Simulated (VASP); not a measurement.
Set up this calculation in VASP 6.6.1, as the native input.

| Quantity | Value |
| --- | --- |
| Task | single point |
| Functional | r2SCAN |
| Dispersion | rVV10 |
| Potentials or basis | VASP PAW PBE potentials, release 64 (Na_pv, Tl_d, S) |
| Cutoff | 550 eV |
| k mesh | 8 × 8 × 8 |
| Occupations | fermi-dirac, width 0.03 eV |
| Spin | no spin polarisation |
| Dipole correction | no |
| Further INCAR settings | ALGO = Normal; EDIFF = 1e-06; NBANDS = 35 |

Na3TlS3:

```
Na Tl S
1.0
     6.02495    3.47850    1.54969
    -6.02495    3.47850    1.54969
     0.00000   -6.95701    1.54969
Na Tl S
3 1 3
Cartesian
  0.0000 3.8397 1.8279
  3.3253 -1.9199 1.8279
  -3.3253 -1.9199 1.8279
  0.0000 0.0000 4.4147
  -2.0942 -1.2091 4.1382
  0.0000 2.4181 4.1382
  2.0942 -1.2091 4.1382
```

One way to write it, as run:

POSCAR

```
Na3TlS3
1.0
    6.0249468585      3.4785046906      1.5496877079
   -6.0249468585      3.4785046906      1.5496877079
    0.0000000000     -6.9570093812      1.5496877079
Na Tl S
3 1 3
Direct
    0.5771516657      0.5771516657      0.0252310518
    0.5771516657      0.0252310518      0.5771516657
    0.0252310518      0.5771516657      0.5771516657
    0.9495947376      0.9495947376      0.9495947376
    0.6584027885      1.0059835552      1.0059835552
    1.0059835552      1.0059835552      0.6584027885
    1.0059835552      0.6584027885      1.0059835552
```

INCAR.step1

```
PREC = Accurate
ENCUT = 550
ISMEAR = -1
SIGMA = 0.03
LREAL = False
LASPH = True
NELM = 120
NBANDS = 35
GGA = PE
ALGO = Normal
EDIFF = 1E-5
LWAVE = True
LCHARG = False
GGA_COMPAT = False
```

INCAR.step2

```
PREC = Accurate
ENCUT = 550
EDIFF = 1E-6
ISMEAR = -1
SIGMA = 0.03
LREAL = False
LASPH = True
NELM = 120
ALGO = Normal
ISIF = 2
LWAVE = False
LCHARG = False
METAGGA = R2SCAN
LMIXTAU = True
LUSE_VDW = True
IVDW_NL = 2
BPARAM = 11.95
CPARAM = 0.0093
NBANDS = 35
ISTART = 1
GGA_COMPAT = False
```

KPOINTS

```
regular mesh
0
Gamma
  8 8 8
```

Potentials or basis: VASP PAW PBE potentials, release 64 (Na_pv, Tl_d, S).

Run with:

```console
$ cat potpaw_PBE.64/Na_pv/POTCAR potpaw_PBE.64/Tl_d/POTCAR potpaw_PBE.64/S/POTCAR > POTCAR
$ cp INCAR.step1 INCAR
$ mpirun -np 1 vasp_std > vasp.out
$ cp INCAR.step2 INCAR
$ mpirun -np 1 vasp_std > vasp.out
```

It gave:

- Pressure: -0.1 GPa
- Largest force: 0.036 eV/Å
- Band gap on the k mesh: 1.92 eV

Caveat: the PAW data sets were made with another functional, which shifts forces and pressure a little; spin-orbit coupling is left out, which moves the levels of the heavy elements.

It took 73 min on 1 thread of Intel Xeon 8259CL (shared host), peak memory 1.3 GiB.
